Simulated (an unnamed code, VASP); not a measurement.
## BeRh3 in VASP and in the unnamed code

File INCAR:

```
PREC = Accurate
ENCUT = 600
EDIFF = 1E-6
ISMEAR = 0
SIGMA = 0.1
LREAL = F
LASPH = T
NELM = 100
ALGO = Fast
ISIF = 3
LWAVE = F
LCHARG = F
GGA = PE
IBRION = 2
NSW = 90
EDIFFG = -0.04
```

File KPOINTS:

```
regular mesh
0
Gamma
  6 6 6
```

Contents of POSCAR:

```
BeRh3
1.0
    3.5578591654      0.0000000000      0.0000000000
    0.0000000000      3.5578591654      0.0000000000
    0.0000000000      0.0000000000      3.5578591654
Be Rh
1 3
Direct
    0.0000000000      0.0000000000      0.0000000000
    0.0000000000      0.5000000000      0.5000000000
    0.5000000000      0.0000000000      0.5000000000
    0.5000000000      0.5000000000      0.0000000000
```

Input for the unnamed code:

```yaml
crystal:
  lattice:
    - [3.5578591654, 0.0, 0.0]
    - [0.0, 3.5578591654, 0.0]
    - [0.0, 0.0, 3.5578591654]
  atoms:
    - { symbol: Be, position: [0.0, 0.0, 0.0] }
    - { symbol: Rh, position: [0.0, 0.5, 0.5] }
    - { symbol: Rh, position: [0.5, 0.0, 0.5] }
    - { symbol: Rh, position: [0.5, 0.5, 0.0] }
basis:
  ecutwfc: 420
kpoints:
  mp_grid: { grid: [6, 6, 6] }
hamiltonian:
  xc: pbe
scf:
  occupations: { method: gaussian, width: 0.1 }
  lower_state_search: "off"
output:
  forces: true
  stress: true
  eigenvalues: true
relax:
  adjacent_minimum: "off"
  f_tol: 0.04
  max_steps: 70
  cell: { stress_tol: 0.4 }
```

Alike in both runs: task relaxation of cell and atoms; functional PBE; k mesh 6 × 6 × 6; occupations gaussian, width 0.1 eV; no spin polarisation.

```csv
,VASP,unnamed code
version,VASP 6.6.1,unnamed code
potentials or method,"VASP PAW PBE potentials, release 64 (Be, Rh_pv), cutoff 600 eV","scalar-relativistic, plane waves, PAW"
valence electrons in the cell,47,53
```

```tsv
	VASP	unnamed code	unnamed code less VASP
gap on the k mesh at the Fermi level, each at its own relaxed structure (eV)	none	none	-
relaxed volume (Å³/atom)	12.97	12.98	+0.013
relaxed cell length with the largest relative difference (Å)	3.729	3.731	+0.0013
```

A gap of «none» marks a metal or a gap that the smearing closes. VASP's potentials hold 47 valence electrons a cell and the unnamed code's 53, so a difference there can come from the potentials and not from the codes.

Noted on VASP's run: the volume moved by over 15 %.

How long it took:

- unnamed code: 6.9 s of wall time on 1 thread of an Arm Neoverse V1, started by `dft run input.yaml --threads 1 --pin off --max-ram 2560MiB --backend cpu --events-out ev --progress --plain --runs-dir out`.

Each time is that of a single run on a host shared with other jobs, which can slow it. The unnamed code's time covers its whole relaxation, of 4 steps. The unnamed code was a development build.
